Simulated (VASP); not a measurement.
Write the native input for VASP 6.6.1 that does the following.

```yaml
Task: single point
Functional: r2SCAN
Potentials_or_basis: VASP PAW PBE potentials, release 64 (Ti_sv, H)
Cutoff: 520 eV
k_mesh: 5 × 5 × 4
Occupations: fermi-dirac, width 0.1 eV
Spin: no spin polarisation
Dipole_correction: no
Further_INCAR_settings: ALGO = Normal; EDIFF = 1e-06; NBANDS = 21
```

The system is TiH.

```
CELL_PARAMETERS angstrom
2.94749 0.00000 0.00000
0.00000 2.94749 0.00000
0.00000 0.00000 4.56814
ATOMIC_POSITIONS crystal
Ti 0.50871 0.00648 0.50571
Ti 0.99235 0.48620 0.00041
H 0.01465 0.01551 0.24850
H 0.00309 0.00586 0.74555
```

The input as run:

POSCAR

```
TiH
1.0
    2.9474900000      0.0000000000      0.0000000000
    0.0000000000      2.9474900000      0.0000000000
    0.0000000000      0.0000000000      4.5681400000
Ti H
2 2
Direct
    0.5087100000      0.0064800000      0.5057056299
    0.9923500000      0.4862000000      0.0004100000
    0.0146500000      0.0155100000      0.2485000000
    0.0030900000      0.0058600000      0.7455500000
```

INCAR.step1

```
SYSTEM = TiH
ALGO = Normal ; EDIFF = 1E-4
ENCUT = 520 ; GGA = PE
ISMEAR = -1 ; LASPH = .TRUE.
LCHARG = .FALSE. ; LREAL = .FALSE.
LWAVE = .TRUE. ; NBANDS = 21
NELM = 60 ; PREC = Accurate
SIGMA = 0.1
```

INCAR.step2

```
SYSTEM = TiH
ALGO = Normal ; EDIFF = 1E-6
ENCUT = 520 ; ISIF = 2
ISMEAR = -1 ; ISTART = 1
LASPH = .TRUE. ; LCHARG = .FALSE.
LMIXTAU = .TRUE. ; LREAL = .FALSE.
LWAVE = .FALSE. ; METAGGA = R2SCAN
NBANDS = 21 ; NELM = 60
PREC = Accurate ; SIGMA = 0.1
```

KPOINTS

```
k-points
0
G
  5 5 4
  0 0 0
```

Potentials or basis: VASP PAW PBE potentials, release 64 (Ti_sv, H).

Command:

```console
$ cat potpaw_PBE.64/Ti_sv/POTCAR potpaw_PBE.64/H/POTCAR > POTCAR
$ cp INCAR.step1 INCAR
$ mpirun -np 1 vasp_std > vasp.out
$ cp INCAR.step2 INCAR
$ mpirun -np 1 vasp_std > vasp.out
```

Results of the run:

| Item | Value |
| --- | --- |
| Pressure | 0.4 GPa |
| Largest force | 0.854 eV/Å |
| Band gap on the k mesh | zero (bands 13 and 14 overlap by 0.66 eV) |

Caveat: the k points lie up to 0.43 Å⁻¹ apart, too coarse for converged energies and pressures of a metal; the PAW data sets were made with another functional, which shifts forces and pressure a little.

Wall time 110 s on 1 thread of Intel(R) Xeon(R) Platinum 8124M CPU @ 3.00GHz (Skylake/Cascade Lake) (shared host), peak memory 0.18 GiB.
